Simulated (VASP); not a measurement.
CmF3, 4 atoms in the cell. It takes space group Fm-3m (No. 225, cubic). Conventional cell: a = 5.830 Å, b = 5.830 Å, c = 5.830 Å, α = 90.00°, β = 90.00°, γ = 90.00°. Cm (site symmetry m-3m) has 14 F at 2.52 to 2.92 Å within 3.3 Å. Within 3.3 Å of F (site symmetry m-3m) lie 8 F at 2.52 Å and 6 Cm at 2.92 Å. Within 3.3 Å of F (site symmetry -43m) lie 4 Cm at 2.52 Å and 10 F at 2.52 to 2.92 Å. 

| Property | Result |
| --- | --- |
| Program | VASP 6.6.1 |
| Task | single point |
| Functional | PBE |
| Potentials or basis | VASP PAW PBE potentials, release 64 (Cm, F) |
| Cutoff | 520 eV |
| k mesh | 6 × 6 × 6 |
| Occupations | gaussian, width 0.05 eV |
| Spin | collinear spin |
| Starting moments | [7.0, 0.0, 0.0, 0.0] μB |
| Dipole correction | no |
| Further INCAR settings | ALGO = Fast; EDIFF = 1e-06; NBANDS = 32 |

Potentials or basis: VASP PAW PBE potentials, release 64 (Cm, F).

Command:

```bash
$ cat potpaw_PBE.64/Cm/POTCAR potpaw_PBE.64/F/POTCAR > POTCAR
$ mpirun -np 1 vasp_std > vasp.out
```

Hardware: 1 thread of Intel(R) Xeon(R) Platinum 8559C (Emerald Rapids) (shared host).

Q: How long does it take, and how much memory?

A: Run time: 61 s on 1 thread of Intel(R) Xeon(R) Platinum 8559C (Emerald Rapids), on a shared host, peak memory 0.24 GiB. Counts: scf iterations 20, k points 16.
